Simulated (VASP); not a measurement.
# Co12Si24B (a cell with a defect): single point with PBE

The system is Co12Si24B (a cell with a defect).

```
CELL_PARAMETERS angstrom
0.00000 5.36029 5.36029
5.36029 0.00000 5.36029
8.04043 8.04043 0.00000
ATOMIC_POSITIONS crystal
Co 0.02103 0.98965 0.99661
Co 0.99735 0.01354 0.33153
Co 0.98727 0.02187 0.66556
Co 0.00757 0.50674 0.99839
Co 0.00281 0.51240 0.33077
Co 0.99556 0.52177 0.66118
Co 0.49925 0.99520 0.99543
Co 0.50036 0.00494 0.33531
Co 0.48554 0.02283 0.67272
Co 0.52969 0.45628 0.00565
Co 0.50177 0.51016 0.33144
Co 0.49123 0.52328 0.66299
Si 0.37640 0.37370 0.25299
Si 0.12449 0.14306 0.08183
Si 0.36899 0.38927 0.58007
Si 0.12576 0.13824 0.41639
Si 0.37773 0.37757 0.91267
Si 0.11526 0.15653 0.74370
Si 0.37259 0.88097 0.24810
Si 0.13993 0.61520 0.08257
Si 0.36204 0.88819 0.58483
Si 0.12768 0.64089 0.41417
Si 0.42047 0.79351 0.92488
Si 0.12066 0.64903 0.74799
Si 0.87345 0.38429 0.25003
Si 0.64394 0.09834 0.08381
Si 0.86792 0.38883 0.57849
Si 0.62308 0.13772 0.41897
Si 0.89463 0.37692 0.91048
Si 0.61625 0.15768 0.74640
Si 0.87518 0.88076 0.24858
Si 0.64052 0.61744 0.08321
Si 0.86489 0.88692 0.58315
Si 0.62807 0.63765 0.41613
Si 0.87579 0.87787 0.91348
Si 0.62984 0.63748 0.74249
B 0.29054 0.08681 0.87864
```

```json
{
  "Program": "VASP 6.6.1",
  "Task": "single point",
  "Functional": "PBE",
  "Potentials or basis": "VASP PAW PBE potentials, release 64 (Co, Si, B)",
  "Cutoff": "520 eV",
  "k mesh": "1 × 1 × 1",
  "Occupations": "methfessel-paxton, width 0.1 eV",
  "Spin": "no spin polarisation"
}
```

```json
{"Pressure": "1.2 GPa", "Largest force": "0.317 eV/Å", "Band gap on the k mesh": "zero (an odd number of electrons rules out a gap without spin polarisation)"}
```

Forces in eV/Å, atoms in the order of the input:
```
Co   0.043 -0.031 -0.039
Co   0.028  0.026 -0.017
Co  -0.039  0.076  0.049
Co   0.019 -0.012 -0.042
Co   0.008  0.015 -0.034
Co  -0.004 -0.010  0.004
Co   0.019 -0.027  0.006
Co  -0.009  0.000 -0.014
Co  -0.058  0.010  0.019
Co   0.005 -0.048 -0.025
Co   0.012 -0.029 -0.012
Co  -0.053  0.019 -0.023
Si  -0.020 -0.030  0.004
Si  -0.016 -0.005 -0.024
Si   0.003 -0.018 -0.021
Si   0.005  0.012  0.018
Si   0.014 -0.042 -0.057
Si   0.037  0.071  0.017
Si  -0.016 -0.023  0.013
Si   0.000 -0.006  0.011
Si  -0.031  0.056  0.019
Si   0.002 -0.003 -0.006
Si   0.054 -0.063 -0.002
Si  -0.009  0.027 -0.042
Si   0.003 -0.023 -0.011
Si   0.015 -0.018  0.011
Si   0.005  0.035 -0.001
Si   0.007 -0.009  0.007
Si   0.023 -0.014 -0.048
Si  -0.067  0.118  0.028
Si  -0.008 -0.010 -0.002
Si  -0.011 -0.058 -0.019
Si   0.013  0.032 -0.006
Si  -0.017 -0.002 -0.013
Si   0.031  0.026 -0.031
Si   0.053  0.014 -0.024
B   -0.039 -0.058  0.310
```

Stress tensor (GPa, compression positive):
```
 3.06 -4.02  2.08
-4.02  0.50 -4.20
 2.08 -4.20  0.18
```

Levels at points of the mesh, in eV from the Fermi level:
| k point | band 102 | band 103 | band 104 | band 105 | band 106 | band 107 |
| --- | --- | --- | --- | --- | --- | --- |
| (0.00, 0.00, 0.00) | -0.55 | -0.21 | 0.00 | 0.18 | 0.31 | 0.53 |

Run time: 8.6 min on 1 thread of Intel Xeon 8259CL, with other jobs on the host, peak memory 0.59 GiB.

Caveat: the k points lie up to 1.02 Å⁻¹ apart, too coarse for converged energies and pressures of a metal; the run has no spin polarisation. Spin polarisation is off, so any magnetic state and its effect on volume and gap are missing.
